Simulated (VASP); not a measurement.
Here is a VASP 6.6.1 calculation.

Contents of POSCAR:

```
TiN
1.0
    0.0000000000      2.1127902614      2.1127902614
    2.1127902614      0.0000000000      2.1127902614
    2.1127902614      2.1127902614      0.0000000000
Ti N
1 1
Direct
    0.0000000000      0.0000000000      0.0000000000
    0.5000000000      0.5000000000      0.5000000000
```

File INCAR.step1:

```
SYSTEM = TiN
ALGO     = Normal         ! electronic algorithm
EDIFF    = 1E-5           ! SCF threshold, eV
ENCUT    = 660            ! plane-wave cutoff, eV
GGA      = PE             ! functional
GGA_COMPAT= .False.      
ISMEAR   = 0              ! smearing method
LASPH    = .True.         ! aspherical terms in the spheres
LCHARG   = .False.        ! write CHGCAR
LREAL    = .False.        ! projectors in reciprocal space
LWAVE    = .True.         ! write WAVECAR
NBANDS   = 16             ! bands
NELM     = 120            ! most SCF steps
PREC     = Accurate       ! precision mode
SIGMA    = 0.1            ! smearing width, eV
```

The input INCAR.step2:

```
SYSTEM = TiN
ALGO     = Normal         ! electronic algorithm
BPARAM   = 11.95        
CPARAM   = 0.0093       
EDIFF    = 1E-6           ! SCF threshold, eV
ENCUT    = 660            ! plane-wave cutoff, eV
GGA_COMPAT= .False.      
ISIF     = 2              ! what is computed and relaxed
ISMEAR   = 0              ! smearing method
ISTART   = 1            
IVDW_NL  = 2            
LASPH    = .True.         ! aspherical terms in the spheres
LCHARG   = .True.         ! write CHGCAR
LELF     = .True.         ! ELF
LMIXTAU  = .True.       
LREAL    = .False.        ! projectors in reciprocal space
LUSE_VDW = .True.       
LVHAR    = .True.       
LWAVE    = .False.        ! write WAVECAR
METAGGA  = R2SCAN         ! meta-GGA
NBANDS   = 16             ! bands
NELM     = 120            ! most SCF steps
PREC     = Accurate       ! precision mode
SIGMA    = 0.1            ! smearing width, eV
```

File KPOINTS:

```
k-points
0
Gamma
  18 18 18
  0 0 0
```

Potentials or basis: VASP PAW PBE potentials, release 64 (Ti_sv, N).

The run is started by

```sh
$ cat potpaw_PBE.64/Ti_sv/POTCAR potpaw_PBE.64/N/POTCAR > POTCAR
$ cp INCAR.step1 INCAR
$ mpirun -np 1 vasp_std > vasp.out
$ cp INCAR.step2 INCAR
$ mpirun -np 1 vasp_std > vasp.out
```

Q: Predict the band gap on the k mesh.

A: Zero (an odd number of electrons rules out a gap without spin polarisation).

Q: Estimate the pressure.

A: 1.5 GPa.

Caveat: the PAW data sets were made with another functional, which shifts forces and pressure a little; an odd number of electrons without spin polarisation forces a metal; a magnetic or distorted state may lie lower.

The VASP run behind this (2 atoms in its input) took 5.9 min (wall time) on one MPI rank of Intel Xeon 8481C. The host was shared, so the time is rough.
